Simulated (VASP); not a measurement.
Wanted: the native input for a VASP 6.6.1 run.

```yaml
Task: single point
Functional: PBE
Potentials_or_basis: VASP PAW PBE potentials, release 64 (Mg, Si)
Cutoff: 600 eV
k_mesh: 9 × 9 × 9
Occupations: fermi-dirac, width 0.05 eV
Spin: no spin polarisation
Dipole_correction: no
Further_INCAR_settings: ALGO = Normal; EDIFF = 1e-06; NBANDS = 11
```

The structure of Mg2Si lies in POSCAR:

```
Mg2Si
1.0
    0.0000000000      3.2161595570      3.2161595570
    3.2161595570      0.0000000000      3.2161595570
    3.2161595570      3.2161595570      0.0000000000
Mg Si
2 1
Direct
    0.2500000000      0.2500000000      0.2500000000
    0.7500000000      0.7500000000      0.7500000000
    0.0000000000      0.0000000000      0.0000000000
```

These files were run (other wordings do the same):

INCAR

```
SYSTEM = Mg2Si
  PREC = Accurate
  ENCUT = 600
  EDIFF = 1E-6
  ISMEAR = -1
  SIGMA = 0.05
  LREAL = .FALSE.
  LASPH = .TRUE.
  NELM = 120
  ALGO = Normal
  ISIF = 2
  LWAVE = .FALSE.
  LCHARG = .TRUE.
  GGA = PE
  LELF = .TRUE.
  LVHAR = .TRUE.
  NBANDS = 11
  GGA_COMPAT = .FALSE.
```

KPOINTS

```
Automatic mesh
0
G
  9 9 9
  0 0 0
```

Potentials or basis: VASP PAW PBE potentials, release 64 (Mg, Si).

Launch:

```sh
$ cat potpaw_PBE.64/Mg/POTCAR potpaw_PBE.64/Si/POTCAR > POTCAR
$ mpirun -np 1 vasp_std > vasp.out
```

It gave:

| Item | Value |
| --- | --- |
| Pressure | -1.7 GPa |
| Band gap on the k mesh | 0.33 eV (least direct gap 1.65 eV) |

Caveat: semilocal functionals underestimate gaps, and a narrow one can read as zero; an odd mesh through Γ misses points on the zone boundary, where band edges can lie.

It took 18 s on 1 thread of Intel(R) Xeon(R) Platinum 8375C CPU @ 2.90GHz (Ice Lake) (shared host), peak memory 0.21 GiB.
